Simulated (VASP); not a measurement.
SrSi4: single point with PBE

The system is SrSi4.

```
CELL_PARAMETERS angstrom
0.00000 4.40147 0.00000
4.40147 0.00000 0.00000
2.20073 2.20073 -5.21709
ATOMIC_POSITIONS crystal
Si 0.75000 0.25000 0.50000
Si 0.25000 0.75000 0.50000
Si 0.37700 0.37700 0.24600
Si 0.62300 0.62300 0.75400
Sr 0.00000 0.00000 0.00000
```

```yaml
Program: VASP 6.6.1
Task: single point
Functional: PBE
Potentials_or_basis: VASP PAW PBE potentials, release 64 (Si, Sr_sv)
Cutoff: 500 eV
k_mesh: 8 × 8 × 8
Occupations: gaussian, width 0.0536 eV
Spin: no spin polarisation
Dipole_correction: no
Further_INCAR_settings: ALGO = Normal; EDIFF = 1e-06; NBANDS = 21
```

- Pressure: -1.3 GPa
- Largest force: 0.810 eV/Å
- Band gap on the k mesh: zero (bands 13 and 14 overlap by 2.57 eV)

Forces in eV/Å, atoms in the order of the input:
```
Si   0.000  0.000  0.000
Si   0.000  0.000  0.000
Si   0.000  0.000 -0.810
Si   0.000  0.000  0.810
Sr   0.000  0.000  0.000
```

Stress tensor (GPa, compression positive):
```
-0.88  0.00  0.00
 0.00 -0.88  0.00
 0.00  0.00 -2.29
```

Levels at points of the mesh, in eV from the Fermi level:
| k point | band 9 | band 10 | band 11 | band 12 | band 13 | band 14 | band 15 | band 16 | band 17 | band 18 |
| --- | --- | --- | --- | --- | --- | --- | --- | --- | --- | --- |
| (0.00, 0.00, 0.00) | -4.64 | -4.64 | -1.75 | -1.75 | -1.61 | -1.03 | 1.33 | 2.51 | 3.01 | 3.01 |
| (0.50, 0.00, 0.00) | -3.59 | -2.93 | -2.74 | -2.09 | -1.59 | -0.87 | 0.26 | 2.99 | 3.00 | 3.70 |
| (0.50, 0.50, 0.00) | -5.04 | -4.08 | -3.59 | -1.08 | 0.33 | 0.70 | 3.11 | 3.64 | 3.94 | 4.29 |
| (0.00, 0.00, 0.50) | -4.68 | -2.59 | -1.74 | -0.86 | -0.82 | -0.82 | 0.08 | 1.98 | 2.03 | 2.03 |

It took 93 s on 1 thread of Intel(R) Xeon(R) Processor (Emerald Rapids), on a shared host, peak memory 0.27 GiB.
